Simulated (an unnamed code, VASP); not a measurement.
**BMo2Se4 in VASP and in the unnamed code**

```
CELL_PARAMETERS angstrom
0.00000 3.44035 0.00000
3.07399 -1.72017 0.00000
0.30263 0.00000 -11.55728
ATOMIC_POSITIONS crystal
B 0.00000 0.00000 0.00000
Mo 0.95430 0.90860 0.74080
Mo 0.04570 0.09140 0.25920
Se 0.33550 0.67100 0.63750
Se 0.66450 0.32900 0.36250
Se 0.33800 0.67600 0.11080
Se 0.66200 0.32400 0.88920
```

Alike in both runs: task single point; functional r2SCAN; k mesh 8 × 8 × 3; occupations gaussian, width 0.0218 eV; no spin polarisation.

|  | VASP | unnamed code |
| --- | --- | --- |
| version | VASP 6.6.1 | unnamed code |
| potentials or method | VASP PAW PBE potentials, release 64 (B, Mo_sv, Se), cutoff 520 eV | PAW plane waves |
| valence electrons in the cell | 55 | 95 |

```tsv
	VASP	unnamed code	unnamed code less VASP
pressure (GPa)	19.5	19.2	-0.30
traceless stress, the component that is largest in VASP (GPa)	-13.86	-13.86	+0.001
rms of the force components (eV/Å)	2.400	2.388	-0.0122
```

VASP's potentials were made for PBE, not for r2SCAN. Atom by atom the forces differ by 0.016 eV/Å (rms over components). VASP's potentials hold 55 valence electrons a cell and the unnamed code's 95, so a difference there can come from the potentials and not from the codes.
